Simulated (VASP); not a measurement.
# HfMg3: single point with LDA

HfMg3:

```
Hf Mg
1.0
     3.88154    0.00000    0.00000
     0.00000    3.88154    0.00000
     0.00000    0.00000    3.88154
Hf Mg
1 3
Direct
  0.00000 0.00000 0.00000
  0.00000 0.50000 0.50000
  0.50000 0.00000 0.50000
  0.50000 0.50000 0.00000
```

```
Program                : VASP 6.6.1
Task                   : single point
Functional             : LDA
Potentials or basis    : VASP PAW LDA potentials, release 64 (Hf_pv, Mg)
Cutoff                 : 600 eV
k mesh                 : 4 × 4 × 4
Occupations            : methfessel-paxton, width 0.05 eV
Spin                   : no spin polarisation
Dipole correction      : no
Further INCAR settings : ALGO = Normal; EDIFF = 1e-06; NBANDS = 16
```

```yaml
Pressure: 40.4 GPa
Band_gap_on_the_k_mesh: zero (bands 8 and 9 overlap by 1.89 eV)
```

Levels at points of the mesh, in eV from the Fermi level:
| k point | band 6 | band 7 | band 8 | band 9 | band 10 | band 11 |
| --- | --- | --- | --- | --- | --- | --- |
| (0.00, 0.00, 0.00) | -1.87 | 1.34 | 1.34 | 1.34 | 1.56 | 1.56 |
| (0.50, 0.00, 0.00) | -1.34 | -0.51 | -0.51 | 1.98 | 3.10 | 3.36 |
| (0.50, 0.50, 0.00) | -2.52 | -2.52 | 0.23 | 0.23 | 2.53 | 2.97 |
| (0.50, 0.50, 0.50) | -2.79 | -2.06 | -0.26 | -0.26 | -0.26 | 1.09 |

Run time: 5.2 s on 1 thread of Intel Xeon 8481C, on a shared host, peak memory 0.15 GiB.

Caveat: the k points lie up to 0.40 Å⁻¹ apart, too coarse for converged energies and pressures of a metal; spin-orbit coupling is left out, which moves the levels of the heavy elements.
